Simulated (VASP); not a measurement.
Wanted: the native input for a VASP 6.6.1 run.

```yaml
Task: single point
Functional: LDA
Potentials_or_basis: VASP PAW LDA potentials, release 64 (K_sv, Cs_sv, Y_sv, F)
Cutoff: 520 eV
k_mesh: 1 × 1 × 1
Occupations: fermi-dirac, width 0.05 eV
Spin: no spin polarisation
Dipole_correction: no
Further_INCAR_settings: LREAL = Auto; ALGO = Normal; EDIFF = 1e-07; NBANDS = 186
```

The structure of Cs2KYF6 lies in POSCAR:

```
Cs2KYF6
1.0
    9.4450000000      0.0000000000      0.0000000000
    0.0000000000      9.4450000000      0.0000000000
    0.0000000000      0.0000000000      9.4450000000
K Cs Y F
4 8 4 24
Direct
    0.5194494442      0.4710322922      0.5315934357
    0.0172154579     -0.0088194812      0.4679195341
    0.0259714134      0.4975013235      0.0114663843
    0.5071572260      0.0066596083      0.0061619905
    0.2357331922      0.2520592906      0.2401058761
    0.7437056644      0.7573319217      0.7348226575
    0.7653890948      0.7576707253      0.2192271043
    0.2551191106      0.2407834833      0.7564637374
    0.7443620963      0.2397670725      0.7459078878
    0.2223928004      0.7362943356      0.2734462679
    0.2458231869      0.7652408682      0.7561461091
    0.7835680254      0.2318051879      0.2672736898
    0.0084700900      0.0019163579     -0.0135309688
    0.4975542615      0.5045950238      0.0164107994
    0.5041079936      0.0086924299      0.4924722075
   -0.0007940709      0.4881524616      0.5034092112
    0.2161778719      0.5232080466      0.5557120169
    0.4968025410      0.2271042880      0.4928533616
    0.7826892536      0.4768766543      0.4715934357
    0.4974060349      0.7835150873      0.5271889889
    0.4278030704      0.5059925887      0.2188883007
    0.5347697194      0.4984224457      0.7842456326
    0.7170672313      0.0080677607      0.4640232927
   -0.0412493383      0.7104817364      0.4496559026
    0.2786024352      0.0207093700      0.4781577554
    0.0030068819      0.2592588671      0.5167178401
    0.0071784013     -0.0333933298      0.2165484383
   -0.0290947591      0.0186341980      0.7575542615
    0.7194600318      0.4697194283      0.0363684489
    0.0035892006      0.2222657491      0.0364107994
    0.2799470619      0.5755108523     -0.0329274749
   -0.0148967708      0.7830598200     -0.0286818422
   -0.0353202753      0.4991529910      0.7269348862
    0.0556167284      0.4622339862      0.2871360508
    0.2291159344      0.0127157226     -0.0270407623
    0.5474219164      0.7231445209      0.0138909476
    0.7905452620      0.0207411329     -0.0173213340
    0.4604129169      0.2835150873     -0.0251667549
    0.5152885124      0.0154049762      0.7316146109
    0.4992059291     -0.0008364214      0.2663843303
```

The input as run:

INCAR

```
  ALGO = Normal
  EDIFF = 1E-7
  ENCUT = 520
  GGA = CA
  ISIF = 2
  ISMEAR = -1
  LASPH = True
  LCHARG = True
  LELF = True
  LREAL = Auto
  LVHAR = True
  LWAVE = False
  NBANDS = 186
  NELM = 80
  PREC = Accurate
  SIGMA = 0.05
```

KPOINTS

```
k-points
0
Gamma
  1 1 1
```

Potentials or basis: VASP PAW LDA potentials, release 64 (K_sv, Cs_sv, Y_sv, F).

Launch:

```sh
$ cat potpaw_LDA.64/K_sv/POTCAR potpaw_LDA.64/Cs_sv/POTCAR potpaw_LDA.64/Y_sv/POTCAR potpaw_LDA.64/F/POTCAR > POTCAR
$ mpirun -np 1 vasp_gam > vasp.out
```

It gave:

```json
{"Pressure": "-0.7 GPa", "Largest force": "2.158 eV/Å", "Band gap on the k mesh": "5.92 eV"}
```

Caveat: the k points lie up to 0.67 Å⁻¹ apart; spin-orbit coupling is left out, which moves the levels of the heavy elements; forces of over 1 eV/Å act on the atoms, so gaps and moduli don't describe the material at rest.

Wall time 3.6 min on 1 thread of Intel(R) Xeon(R) Platinum 8559C (Emerald Rapids) (shared host), peak memory 0.52 GiB.
